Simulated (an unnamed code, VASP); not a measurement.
HfSi: VASP beside the unnamed code

The input INCAR:

```
PREC     = Accurate       # precision mode
ENCUT    = 500            # plane-wave cutoff, eV
EDIFF    = 1E-7           # SCF threshold, eV
ISMEAR   = -1             # smearing method
SIGMA    = 0.1            # smearing width, eV
LREAL    = False          # projectors in reciprocal space
LASPH    = True           # aspherical terms in the spheres
NELM     = 120            # most SCF steps
ALGO     = Normal         # electronic algorithm
ISIF     = 3              # what is computed and relaxed
LWAVE    = False          # write WAVECAR
LCHARG   = False          # write CHGCAR
GGA      = PS             # functional
IBRION   = 2              # ionic algorithm
NSW      = 60             # ionic steps
EDIFFG   = -0.005         # ionic threshold
GGA_COMPAT= False        
NELMIN   = 4
```

KPOINTS

```
Automatic mesh
0
Gamma
  13 13 13
```

Contents of POSCAR:

```
HfSi
1.0
    0.0000000000      2.6654685845      2.6654685845
    2.6654685845      0.0000000000      2.6654685845
    2.6654685845      2.6654685845      0.0000000000
Hf Si
1 1
Direct
    0.0000000000      0.0000000000      0.0000000000
    0.5000000000      0.5000000000      0.5000000000
```

Input for the unnamed code:

```yaml
crystal:
  lattice:
    - [0.0, 2.6654685845, 2.6654685845]
    - [2.6654685845, 0.0, 2.6654685845]
    - [2.6654685845, 2.6654685845, 0.0]
  atoms:
    - { symbol: Hf, position: [0.0, 0.0, 0.0] }
    - { symbol: Si, position: [0.5, 0.5, 0.5] }
kpoints:
  mp_grid: { grid: [13, 13, 13] }
scf:
  occupations: { method: fermi_dirac, width: 0.1 }
hamiltonian:
  xc: pbesol
  pseudopotentials: { kind: paw }
output:
  forces: true
  stress: true
  write_density: true
  write_potential: true
  elf: true
  volumetric_format: npy
relax:
  f_tol: 0.005
  max_steps: 40
  cell: {}
```

Alike in both runs: task relaxation of cell and atoms; functional PBEsol; k mesh 13 × 13 × 13; occupations fermi-dirac, width 0.1 eV; no spin polarisation.

|  | VASP | unnamed code |
| --- | --- | --- |
| version | VASP 6.6.1 | unnamed code |
| potentials or method | VASP PAW PBE potentials, release 64 (Hf_pv, Si) | PAW with the unnamed code's default frozen-core files, scalar-relativistic |
| plane-wave cutoff (eV) | 500 | 420 |
| valence electrons in the cell | 14 | 30 |

|  | VASP | unnamed code | unnamed code less VASP |
| --- | --- | --- | --- |
| relaxed volume (Å³/atom) | 18.59 | 18.57 | -0.023 |
| relaxed length of the cell vector where the two differ most in proportion (Å) | 3.747 | 3.745 | -0.0015 |

VASP's potentials were made for PBE, not for PBEsol. VASP's potentials hold 14 valence electrons a cell and the unnamed code's 30, so a difference there can come from the potentials and not from the codes.

Neither program's run includes spin-orbit coupling.

How long it took:

- unnamed code: 17 s of wall time on 1 thread of an Intel Xeon Platinum 8488C (Sapphire Rapids), started by `dft run input.yaml --threads 1 --pin off --max-ram 3584MiB --backend cpu --events-out ev --progress --plain --runs-dir out`.

Each run was timed once on a shared host, so it is rough. The unnamed code's time covers its whole relaxation, of 6 steps. The unnamed code was a development build.
